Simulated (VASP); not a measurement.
# Na (Fm-3m) in VASP: further runs

The runs below take Na through single point, with PBEsol.

All numbers are computed with VASP 6.6.1; they aren't measurements. Logs are shortened: lines on timing, memory, paths and dates and some standing lists are left out, and cuts for length are marked.

### 1 The cell of the first run

The structure is cubic, space group Fm-3m (No. 225). The conventional cell has a = 3.937 Å, b = 3.937 Å, c = 3.937 Å, α = 90.00°, β = 90.00°, γ = 90.00°. Na (site symmetry m-3m) has 12 Na at 2.78 Å within 3.7 Å.

This isn't the form of Na at room conditions, which is bcc.

### 2 Single point, PBEsol (15.26 Å³/atom)

File INCAR:

```
SYSTEM = Na
  PREC = Accurate
  ENCUT = 500
  EDIFF = 1E-6
  ISMEAR = -1
  SIGMA = 0.05
  LREAL = .False.
  LASPH = .True.
  NELM = 120
  ALGO = Normal
  ISIF = 2
  LWAVE = .False.
  LCHARG = .True.
  GGA = PS
  LELF = .True.
  LVHAR = .True.
  NBANDS = 10
  GGA_COMPAT = .False.
```

File KPOINTS:

```
Automatic mesh
0
Gamma
  17 17 17
  0 0 0
```

File POSCAR:

```
Na
1.0
    0.0000000000      1.9686419476      1.9686419476
    1.9686419476      0.0000000000      1.9686419476
    1.9686419476      1.9686419476      0.0000000000
Na
1
Direct
    0.0000000000      0.0000000000      0.0000000000
```

Potentials or basis: VASP PAW PBE potentials, release 64 (Na_pv).

On the command line:

```console
$ cat potpaw_PBE.64/Na_pv/POTCAR > POTCAR
$ mpirun -np 1 vasp_std > vasp.out
```

OUTCAR:

```text
SYSTEM = Na
   PREC = Accurate
   ENCUT = 500
   EDIFF = 1E-6
   ISMEAR = -1
   LREAL = .False.
   LASPH = .True.
   NELM = 120
   ISIF = 2
   GGA = PS

 ion  position               nearest neighbor table
   1  0.000  0.000  0.000-

  LATTYP: Found a face centered cubic cell.
 ALAT       =     3.9372838952

  Lattice vectors:

 A1 = (   0.0000000000,   1.9686419476,   1.9686419476)
 A2 = (   1.9686419476,   0.0000000000,   1.9686419476)
 A3 = (   1.9686419476,   1.9686419476,   0.0000000000)

Analysis of symmetry for initial positions (statically):
=====================================================================
 Subroutine PRICEL returns:
 Original cell was already a primitive cell.

 Routine SETGRP: Setting up the symmetry group for a
 face centered cubic supercell.

 Subroutine GETGRP returns: Found 48 space group operations
 (whereof 48 operations were pure point group operations)
 out of a pool of 48 trial point group operations.

The static configuration has the point symmetry O_h .

Analysis of symmetry for dynamics (positions and initial velocities):
=====================================================================
 Subroutine PRICEL returns:
 Original cell was already a primitive cell.

 Routine SETGRP: Setting up the symmetry group for a
 face centered cubic supercell.

 Subroutine GETGRP returns: Found 48 space group operations
 (whereof 48 operations were pure point group operations)
 out of a pool of 48 trial point group operations.

The dynamic configuration has the point symmetry O_h .

 Subroutine INISYM returns: Found 48 space group operations
 (whereof 48 operations are pure point group operations),
 and found     1 'primitive' translations

----------------------------------------------------------------------------------------

                                     Primitive cell

  volume of cell :      15.2591

  direct lattice vectors                    reciprocal lattice vectors
     0.000000000  1.968641948  1.968641948    -0.253982193  0.253982193  0.253982193
     1.968641948  0.000000000  1.968641948     0.253982193 -0.253982193  0.253982193
     1.968641948  1.968641948  0.000000000     0.253982193  0.253982193 -0.253982193

  length of vectors
     2.784080142  2.784080142  2.784080142     0.439910063  0.439910063  0.439910063

  position of ions in fractional coordinates (direct lattice)
     0.000000000  0.000000000  0.000000000

  ion indices of the primitive-cell ions
   primitive index   ion index
                 1           1

----------------------------------------------------------------------------------------

 KPOINTS: Automatic mesh

Automatic generation of k-mesh.
 Grid dimensions read from file:
 generate k-points for:   17   17   17

 Generating k-lattice:

  Cartesian coordinates                     Fractional coordinates (reciprocal lattice)
    -0.014940129  0.014940129  0.014940129     0.058823529  0.000000000  0.000000000
     0.014940129 -0.014940129  0.014940129     0.000000000  0.058823529  0.000000000
     0.014940129  0.014940129 -0.014940129     0.000000000  0.000000000  0.058823529

  Length of vectors
     0.025877063  0.025877063  0.025877063

  Shift w.r.t. Gamma in fractional coordinates (k-lattice)
     0.000000000  0.000000000  0.000000000

 Subroutine IBZKPT returns following result:
 ===========================================

 Found    165 irreducible k-points:

 Following reciprocal coordinates:
            Coordinates               Weight
  0.000000  0.000000  0.000000      1.000000
  0.058824  0.000000  0.000000      8.000000
  0.117647  0.000000  0.000000      8.000000
  0.176471  0.000000  0.000000      8.000000
  0.235294  0.000000  0.000000      8.000000
  0.294118  0.000000  0.000000      8.000000
[... 16 lines left out ...]
 -0.176471  0.058824  0.000000     24.000000
 -0.117647  0.058824  0.000000     24.000000
 [... further k-points ...]
   k-points           NKPTS =    165   k-points in BZ     NKDIM =    165   number of bands    NBANDS=     10
   number of dos      NEDOS =    301   number of ions     NIONS =      1
   total plane-waves  NPLWV =   8000
   dimension x,y,z NGX =    20 NGY =   20 NGZ =   20
   dimension x,y,z NGXF=    40 NGYF=   40 NGZF=   40
   ions per type =               1
   NGX,Y,Z   is equivalent  to a cutoff of  11.94, 11.94, 11.94 a.u.
   NGXF,Y,Z  is equivalent  to a cutoff of  23.89, 23.89, 23.89 a.u.
 SYSTEM =  Na
   PREC   = accura    normal or accurate (medium, high low for compatibility)
   ISTART =      0    job   : 0-new  1-cont  2-samecut
   ICHARG =      2    charge: 1-file 2-atom 10-const
   ISPIN  =      1    spin polarized calculation?
   LNONCOLLINEAR =      F non collinear calculations
   LSORBIT =      F    spin-orbit coupling
   LASPH  =      T    aspherical Exc in radial PAW
   ENCUT  =  500.0 eV  36.75 Ry    6.06 a.u.   5.08  5.08  5.08*2*pi/ulx,y,z
   NELM   =    120;   NELMIN=  2; NELMDL= -5     # of ELM steps
   EDIFF  = 0.1E-05   stopping-criterion for ELM
   LREAL  =      F    real-space projection
   EDIFFG = 0.1E-04   stopping-criterion for IOM
   NSW    =      0    number of steps for IOM
   IBRION =     -1    ionic relax: 0-MD 1-quasi-New 2-CG
   NFREE  =      0    steps in history (QN), initial steepest desc. (CG)
   ISIF   =      2    stress and relaxation
   ISYM   =      2    0-nonsym 1-usesym 2-fastsym
   POTIM  = 0.5000    time-step for ionic-motion
   TEBEG  =    0.0;   TEEND  =   0.0 temperature during run
   PSTRESS=    0.0 pullay stress
   NELECT =       7.0000    total number of electrons
   NUPDOWN=      -1.0000    fix difference up-down
   EMIN   =  10.00;   EMAX   =-10.00  energy-range for DOS
   EFERMI =   0.00;   METHOD = LEGACY
   ISMEAR =    -1;   SIGMA  =   0.05  broadening in eV -4-tet -1-fermi 0-gaus
   EFERMI_NEDOS =   21; number of points for ismear=-14 and -15
   IALGO  =     38    algorithm
   IMIX   =      4    mixing-type and parameters
     AMIX     =   0.40;   BMIX     =  1.00
     AMIX_MAG =   1.60;   BMIX_MAG =  1.00
  volume/ion in A,a.u.               =      15.26       102.97
  Fermi-wavevector in a.u.,A,eV,Ry     =   1.262595  2.385959 21.689679  1.594146
  Thomas-Fermi vector in A             =   2.395995
   LORBIT       =      0    0 simple, 1 ext, 2 COOP (PROOUT), +10 PAW based schemes
   GGA     = PS    functional components
   LHFCALC =     F    Hartree Fock is set to
   AEXX    =    0.0000 exact exchange contribution
   IVDW    =     0    specifies the selected vdW correction
   LEPSILON=     F    determine dielectric tensor
   LRPA    =     F    only Hartree local field effects (RPA)
 non-spin polarized calculation
  energy-cutoff  :      500.00
  volume of cell :       15.26
 maximum number of plane-waves:       394
   NGX = 11   NGY = 11   NGZ = 11

 number of electron       7.0000008 magnetization

 Free energy of the ion-electron system (eV)
  ---------------------------------------------------
  ext. energy  EPLUGINS =         0.00000000
  ---------------------------------------------------
  free energy    TOTEN  =        -0.27286964 eV

  energy without entropy =       -0.27015876  energy(sigma->0) =       -0.27151420

 E-fermi :   4.6689     XC(G=0):  -9.4546

 val. band max:        4.6623007468   @ k =   0.4706   0.2353   0.0000
 cond. band min:       4.7371046338   @ k =   0.4706   0.0588   0.0000
 fundamental gap:      0.0748038870
 Fermi energy:         4.6689016702

 k-point     1 :       0.0000    0.0000    0.0000
  band No.  band energies     occupation
      1     -20.3502      2.00000
      2     -20.3502      2.00000
      3     -20.3502      2.00000
      4      -1.1258      2.00000
      5      22.0666      0.00000
      6      22.0666      0.00000
      7      22.0666      0.00000
      8      24.2176      0.00000
      9      27.4979      0.00000
     10      27.4979      0.00000

 k-point     2 :       0.0588    0.0000    0.0000
  band No.  band energies     occupation
      1     -20.3711      2.00000
      2     -20.3524      2.00000
      3     -20.3524      2.00000
      4      -1.0129      2.00000
      5      20.6375      0.00000
      6      22.0204      0.00000
      7      22.0204      0.00000
      8      25.1347      0.00000
      9      27.3514      0.00000
     10      27.3975      0.00000

 k-point     3 :       0.1176    0.0000    0.0000
  band No.  band energies     occupation
      1     -20.4302      2.00000
      2     -20.3586      2.00000
      3     -20.3586      2.00000
      4      -0.6781      2.00000
      5      18.4512      0.00000
      6      21.8792      0.00000
      7      21.8792      0.00000
      8      25.0550      0.00000
      9      27.0031      0.00000
     10      27.0032      0.00000

 k-point     4 :       0.1765    0.0000    0.0000
  band No.  band energies     occupation
      1     -20.5184      2.00000
      2     -20.3681      2.00000
      3     -20.3681      2.00000
      4      -0.1322      2.00000
      5      16.2417      0.00000
      6      21.6441      0.00000
      7      21.6441      0.00000
      8      24.3302      0.00000
      9      26.6179      0.00000
     10      26.6179      0.00000

 k-point     5 :       0.2353    0.0000    0.0000
  band No.  band energies     occupation
      1     -20.6226      2.00000
      2     -20.3794      2.00000
      3     -20.3794      2.00000
      4       0.6091      2.00000
      5      14.1127      0.00000
      6      21.3366      0.00000
      7      21.3366      0.00000
      8      23.6712      0.00000
      9      26.3020      0.00000
     10      26.3020      0.00000

 k-point     6 :       0.2941    0.0000    0.0000
  band No.  band energies     occupation
      1     -20.7279      2.00000
      2     -20.3911      2.00000
      3     -20.3911      2.00000
      4       1.5274      2.00000
      5      12.0988      0.00000
      6      21.0025      0.00000
      7      21.0025      0.00000
      8      23.1775      0.00000
      9      26.0848      0.00000
     10      26.0848      0.00000

 k-point     7 :       0.3529    0.0000    0.0000
  band No.  band energies     occupation
      1     -20.8206      2.00000
      2     -20.4016      2.00000
      3     -20.4016      2.00000
      4       2.6033      2.00000
      5      10.2152      0.00000
      6      20.6969      0.00000
      7      20.6969      0.00000
      8      22.8499      0.00000
      9      25.9523      0.00000
     10      25.9523      0.00000

 k-point     8 :       0.4118    0.0000    0.0000
  band No.  band energies     occupation
      1     -20.8892      2.00000
      2     -20.4094      2.00000
      3     -20.4094      2.00000
      4       3.8127      2.00000
      5       8.4756      0.00000
      6      20.4672      0.00000
      7      20.4672      0.00000
      8      22.6621      0.00000
      9      25.8800      0.00000
     10      25.8800      0.00000

 k-point     9 :       0.4706    0.0000    0.0000
  band No.  band energies     occupation
      1     -20.9256      2.00000
      2     -20.4136      2.00000
      3     -20.4136      2.00000
      4       5.0689      0.00067
      5       6.9572      0.00000
      6      20.3448      0.00000
      7      20.3448      0.00000
      8      22.5804      0.00000
      9      25.8487      0.00000
     10      25.8487      0.00000
[... 118 lines left out ...]
 k-point    19 :      -0.4118    0.0588    0.0000
  band No.  band energies     occupation
      1     -20.8986      2.00000
      2     -20.4283      2.00000
      3     -20.4107      2.00000
      4       4.3141      1.99835
      5       8.0114      0.00000
      6      18.9369      0.00000
      7      20.4833      0.00000
      8      23.7822      0.00000
      9      25.7692      0.00000
     10      25.8182      0.00000

 k-point    20 :      -0.3529    0.0588    0.0000
  band No.  band energies     occupation
      1     -20.8417      2.00000
      2     -20.4238      2.00000
      3     -20.4012      2.00000
      4       3.0760      2.00000
      5       9.6874      0.00000
      6      19.0088      0.00000
      7      20.8752      0.00000
      8      23.9124      0.00000
      9      25.5640      0.00000
     10      26.0993      0.00000

 k-point    21 :      -0.2941    0.0588    0.0000
  band No.  band energies     occupation
      1     -20.7586      2.00000
      2     -20.4150      2.00000
      3     -20.3896      2.00000
      4       1.9567      2.00000
      5      11.5155      0.00000
      6      19.1988      0.00000
      7      21.3798      0.00000
      8      24.1424      0.00000
      9      25.3182      0.00000
     10      26.5027      0.00000

 k-point    22 :      -0.2353    0.0588    0.0000
  band No.  band energies     occupation
      1     -20.6595      2.00000
      2     -20.4031      2.00000
      3     -20.3774      2.00000
      4       0.9875      2.00000
      5      13.4706      0.00000
      6      19.5025      0.00000
      7      21.9315      0.00000
      8      24.4917      0.00000
      9      25.1338      0.00000
     10      26.9289      0.00000

 k-point    23 :      -0.1765    0.0588    0.0000
  band No.  band energies     occupation
      1     -20.5572      2.00000
      2     -20.3896      2.00000
      3     -20.3662      2.00000
      4       0.1886      2.00000
      5      15.5271      0.00000
      6      19.9139      0.00000
      7      22.3736      0.00000
      8      24.9756      0.00000
      9      25.1607      0.00000
     10      27.2318      0.00000

 k-point    24 :      -0.1176    0.0588    0.0000
  band No.  band energies     occupation
      1     -20.4662      2.00000
      2     -20.3759      2.00000
      3     -20.3577      2.00000
      4      -0.4215      2.00000
      5      17.6181      0.00000
      6      20.4383      0.00000
      7      22.5026      0.00000
      8      25.5948      0.00000
      9      25.5957      0.00000
     10      27.0448      0.00000

 [... further k-points ...]
[... 5 lines left out ...]
  --------------------------------------------------------------------------------------
  -------------------------------------------------------------------------------------
  Total        3.2857474      3.2857474      3.2857474     -0.0000000      0.0000000     -0.0000000
  in kB      344.9963895    344.9963895    344.9963895     -0.0000000      0.0000000     -0.0000000
  external PRESSURE =     344.9963895 kB  Pullay stress =       0.0000000 kB

 VOLUME and BASIS-vectors are now :
 -----------------------------------------------------------------------------
  energy-cutoff  :      500.00
  volume of cell :       15.26
      direct lattice vectors                 reciprocal lattice vectors
     0.000000000  1.968641948  1.968641948    -0.253982193  0.253982193  0.253982193
     1.968641948  0.000000000  1.968641948     0.253982193 -0.253982193  0.253982193
     1.968641948  1.968641948  0.000000000     0.253982193  0.253982193 -0.253982193

 POSITION                                       TOTAL-FORCE (eV/Angst)
 -----------------------------------------------------------------------------------
      0.00000      0.00000      0.00000        -0.000000      0.000000      0.000000
 -----------------------------------------------------------------------------------
    total drift:                                0.000000      0.000000      0.000000

  FREE ENERGIE OF THE ION-ELECTRON SYSTEM (eV)
  ---------------------------------------------------
  free  energy   TOTEN  =        -0.2728696415 eV

  energy  without entropy=       -0.2701587571  energy(sigma->0) =       -0.27151420
```

Run time: 15 s. Hardware: 1 thread of Intel Xeon 8481C, shared host; peak memory 0.13 GiB.

Results:

- Free energy: -0.2729 eV
- Pressure: 34.5 GPa
- Band gap on the k mesh: zero (an odd number of electrons rules out a gap without spin polarisation)

Caveat: the cell stands under pressure; the PAW data sets were made with another functional, which shifts forces and pressure a little.

### 3 Single point, PBEsol

This run uses another cell than the first one, of 15.20 Å³/atom.

File INCAR:

```
PREC = Accurate
ENCUT = 500
EDIFF = 1E-6
ISMEAR = -1
SIGMA = 0.05
LREAL = False
LASPH = True
NELM = 120
ALGO = Normal
ISIF = 2
LWAVE = False
LCHARG = False
GGA = PS
NBANDS = 10
GGA_COMPAT = False
```

File KPOINTS:

```
regular mesh
0
Gamma
  17 17 17
```

File POSCAR:

```
Na
1.0
    0.0000000000      1.9662593468      1.9662593468
    1.9662593468      0.0000000000      1.9662593468
    1.9662593468      1.9662593468      0.0000000000
Na
1
Direct
    0.0000000000      0.0000000000      0.0000000000
```

Potentials or basis: VASP PAW PBE potentials, release 64 (Na_pv).

On the command line:

```console
$ cat potpaw_PBE.64/Na_pv/POTCAR > POTCAR
$ mpirun -np 1 vasp_std > vasp.out
```

It took 15 s on 1 thread of Intel Xeon 8481C, shared host; peak memory 0.13 GiB.

The run converged. Its results:

| Item | Value |
| --- | --- |
| Free energy | -0.2608 eV |
| Pressure | 34.9 GPa |
| Band gap on the k mesh | zero (an odd number of electrons rules out a gap without spin polarisation) |

Levels at points of the mesh, in eV from the Fermi level:
```
           k point  band 2  band 3  band 4  band 5  band 6  band 7
(0.00, 0.00, 0.00)  -25.03  -25.03   -5.81   17.43   17.43   17.43
```

Caveat: the cell stands under pressure; the PAW data sets were made with another functional, which shifts forces and pressure a little.

The gap in the log of VASP goes by the Fermi energy; the results here count the filled bands.